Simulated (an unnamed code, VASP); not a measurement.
## MgZrC: VASP beside the unnamed code

Contents of INCAR:

```
PREC     = Accurate       # precision mode
ENCUT    = 520            # plane-wave cutoff, eV
EDIFF    = 1E-6           # SCF threshold, eV
ISMEAR   = 0              # smearing method
SIGMA    = 0.1            # smearing width, eV
LREAL    = False          # projectors in reciprocal space
LASPH    = True           # aspherical terms in the spheres
NELM     = 80             # most SCF steps
ALGO     = Normal         # electronic algorithm
ISIF     = 2              # what is computed and relaxed
LWAVE    = False          # write WAVECAR
LCHARG   = False          # write CHGCAR
GGA      = PE             # functional
NBANDS   = 27             # bands
```

Contents of KPOINTS:

```
Automatic mesh
0
Gamma
  6 4 4
```

POSCAR

```
MgZrC
1.0
    3.4063110111      0.0000000000      0.0000000000
    0.0000000000      5.3908194016      0.0000000000
    0.0000000000      0.0000000000      5.3302629167
Mg Zr C
2 2 2
Direct
    0.5000000000      0.5864149499      0.4302902726
    0.0000000000      0.4135850501      0.9302902726
    0.5000000000      0.9189768549      0.8887865434
    0.0000000000      0.0810231451      0.3887865434
    0.5000000000      0.2415156114      0.1809633766
    0.0000000000      0.7584843886      0.6809633766
```

Input for the unnamed code:

```yaml
crystal:
  lattice:
    - [3.4063110111, 0.0, 0.0]
    - [0.0, 5.3908194016, 0.0]
    - [0.0, 0.0, 5.3302629167]
  atoms:
    - { symbol: Mg, position: [0.5, 0.5864149499, 0.4302902726] }
    - { symbol: Mg, position: [0.0, 0.4135850501, 0.9302902726] }
    - { symbol: Zr, position: [0.5, 0.9189768549, 0.8887865434] }
    - { symbol: Zr, position: [0.0, 0.0810231451, 0.3887865434] }
    - { symbol: C, position: [0.5, 0.2415156114, 0.1809633766] }
    - { symbol: C, position: [0.0, 0.7584843886, 0.6809633766] }
basis:
  ecutwfc: 420
kpoints:
  mp_grid: { grid: [6, 4, 4] }
hamiltonian:
  xc: pbe
scf:
  occupations: { method: gaussian, width: 0.1 }
  lower_state_search: "off"
output:
  forces: true
  stress: true
  eigenvalues: true
```

Change from the starting cell: the structure that the rattled cell fell into.

Alike in both runs: task single point; functional PBE; k mesh 6 × 4 × 4; occupations gaussian, width 0.1 eV; no spin polarisation.

|  | VASP | unnamed code |
| --- | --- | --- |
| version | VASP 6.6.1 | unnamed code |
| potentials or method | VASP PAW PBE potentials, release 64 (Mg, Zr_sv, C), cutoff 520 eV | scalar-relativistic, plane waves, PAW |
| valence electrons in the cell | 36 | 52 |

|  | VASP | unnamed code | unnamed code less VASP |
| --- | --- | --- | --- |
| gap on the k mesh at the Fermi level (eV) | none | none | - |
| pressure (GPa) | 0.2 | 0.3 | +0.03 |
| traceless stress, the component that is largest in VASP (GPa) | 0.07 | 0.08 | +0.005 |
| rms of the force components (eV/Å) | 0.009 | 0.006 | -0.0026 |

Atom by atom the forces differ by 0.009 eV/Å (rms over components). A gap of «none» marks a metal or a gap that the smearing closes. With one functional, cell and mesh, what is left measures potentials, basis and numerics. VASP's potentials hold 36 valence electrons a cell and the unnamed code's 52, so a difference there can come from the potentials and not from the codes.

Cost of the runs:

- unnamed code: 8.6 s of wall time on 1 thread of an Arm Neoverse V1, started by `dft run input.yaml --threads 1 --pin off --max-ram 2560MiB --backend cpu --events-out ev --progress --plain --runs-dir out`.

Each time is that of a single run on a host shared with other jobs, which can slow it. A time includes anything else that the run computed. The unnamed code was a development build. These times show the scale of the cost.
